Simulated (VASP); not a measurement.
A run of VASP 6.6.1 is set up as follows.

Contents of INCAR:

```
PREC = Accurate ; ENCUT = 600
EDIFF = 1E-6 ; ISMEAR = 0
SIGMA = 0.1 ; LREAL = F
LASPH = T ; NELM = 120
ALGO = Normal ; ISIF = 2
LWAVE = F ; LCHARG = T
GGA = PE ; LELF = T
LVHAR = T ; NBANDS = 16
GGA_COMPAT = F
```

KPOINTS

```
regular mesh
0
Gamma
  6 6 6
```

POSCAR

```
MgS
1.0
   -0.0014763225     -2.6162623887     -2.6149561282
   -2.6172170797      0.0000836445     -2.6165912421
    2.6109232012      2.6145033480     -5.2267863396
Mg S
2 2
Direct
    1.0004241043      0.9999806592      0.0001544517
    0.4999942102      0.4997741702      0.5001552132
    0.2501366254      0.2492132110      0.2498169823
    0.7494450601      0.7510319595      0.7498733528
```

Potentials or basis: VASP PAW PBE potentials, release 64 (Mg, S).

Command:

```console
$ cat potpaw_PBE.64/Mg/POTCAR potpaw_PBE.64/S/POTCAR > POTCAR
$ mpirun -np 1 vasp_std > vasp.out
```

Q: Predict the pressure.

A: -0.3 GPa.

Q: What does it give for the largest force?

A: 0.012 eV/Å.

Q: Predict the band gap on the k mesh.

A: 2.73 eV.

Stress tensor (GPa, compression positive):
```
-0.29  0.01 -0.07
 0.01 -0.31  0.00
-0.07  0.00 -0.27
```

A k mesh can miss the band edges.

Run time: the PBE single point behind this (4 atoms in its input) took 2.6 min (wall time) on one MPI rank of Intel Xeon 8481C. The host was shared, so the time is rough.
